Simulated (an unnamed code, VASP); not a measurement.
## K3CO: VASP beside the unnamed code

```
K C O
1.0
     5.23106    0.00000    0.00000
     0.00000    5.23106    0.00000
     0.00000    0.00000    5.23106
K C O
3 1 1
Direct
  0.00000 0.00000 0.50000
  0.00000 0.50000 0.00000
  0.50000 0.00000 0.00000
  0.50000 0.50000 0.50000
  0.00000 0.00000 0.00000
```

Alike in both runs: task single point; functional PBE; dispersion D3(BJ); k mesh 1 × 1 × 1; occupations gaussian, width 0.1 eV; collinear spin; Hubbard terms O p U = 7.9 eV.

|  | VASP | unnamed code |
| --- | --- | --- |
| version | VASP 6.6.1 | unnamed code |
| potentials or method | VASP PAW PBE potentials, release 64 (K_sv, C, O) | scalar-relativistic, plane waves, PAW |
| plane-wave cutoff (eV) | 600 | 420 |
| valence electrons in the cell | 37 | 37 |

The unnamed code gave:

```
gap on the k mesh at the Fermi level (eV)                     : 2.34
least direct gap on the mesh (eV)                             : 2.34
pressure (GPa)                                                : 3.9
net moment per atom (μB)                                      : 0.60
size of the moment on the site where the two differ most (μB) : 2.65
```

**Question.** Which values does VASP return?

**Answer.** gap on the k mesh at the Fermi level (eV): 0.64; least direct gap on the mesh (eV): 0.64; pressure (GPa): 4.1; net moment per atom (μB): 0.60; size of the moment on the site where the two differ most (μB): 1.21.

Site moments also hang on the region over which each program counts them. The programs project onto different local orbitals, so the same U acts differently, and such runs can settle in different states.

The k mesh is coarse, so the values compare programs but aren't converged.

Time and hardware:

|  | VASP | unnamed code |
| --- | --- | --- |
| wall time | not given | 6 s |
| run on | 1 core | 1 thread |
| processor | AMD EPYC 7R13 (Zen 3) | not recorded |
| launch command | `mpirun -np 1 vasp_gam > vasp.out` | `dft run input.yaml --threads 1 --pin off --max-ram 1331MiB --backend cpu --events-out ev --progress --plain --runs-dir out` |

Each time is that of a single run on a host shared with other jobs, which can slow it. A time includes anything else that the run computed. The unnamed code was a development build. These times show the scale of the cost.
